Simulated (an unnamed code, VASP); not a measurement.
Os in VASP and in the unnamed code

```
Os
1.0
    -1.53569    1.53569    1.53569
     1.53569   -1.53569    1.53569
     1.53569    1.53569   -1.53569
Os
1
Direct
  0.00000 0.00000 0.00000
```

Alike in both runs: functional r2SCAN; k mesh 14 × 14 × 14; occupations fermi-dirac, width 0.1 eV; no spin polarisation.

The unnamed code relaxed the structure, and its values are those at the end. VASP's run is a single point on that final structure, the one shown.

|  | VASP | unnamed code |
| --- | --- | --- |
| version | VASP 6.6.1 | unnamed code |
| potentials or method | VASP PAW PBE potentials, release 64 (Os) | plane waves (500 eV) with PAW, scalar-relativistic |
| plane-wave cutoff (eV) | 520 | 500 |
| valence electrons in the cell | 8 | 16 |

The unnamed code gave:

```
pressure (GPa) : 0.0
```

Question: Which values does VASP return?

Answer: Pressure (GPa): 1.2.

VASP's potentials were made for PBE, not for r2SCAN. VASP's potentials hold 8 valence electrons a cell and the unnamed code's 16, so a difference there can come from the potentials and not from the codes.

Neither program's run includes spin-orbit coupling.

How long it took:

- unnamed code: 17 s of wall time on 1 thread of an Intel Xeon Platinum 8259CL (Skylake/Cascade Lake), started by `dft run input.yaml --threads 1 --pin off --max-ram 3584MiB --backend cpu --events-out ev --progress --plain --runs-dir out`.

Each time is that of a single run on a shared host, so it is rough. The unnamed code's time covers its whole relaxation, of 5 steps. The unnamed code was a development build. These times show the scale of the cost.
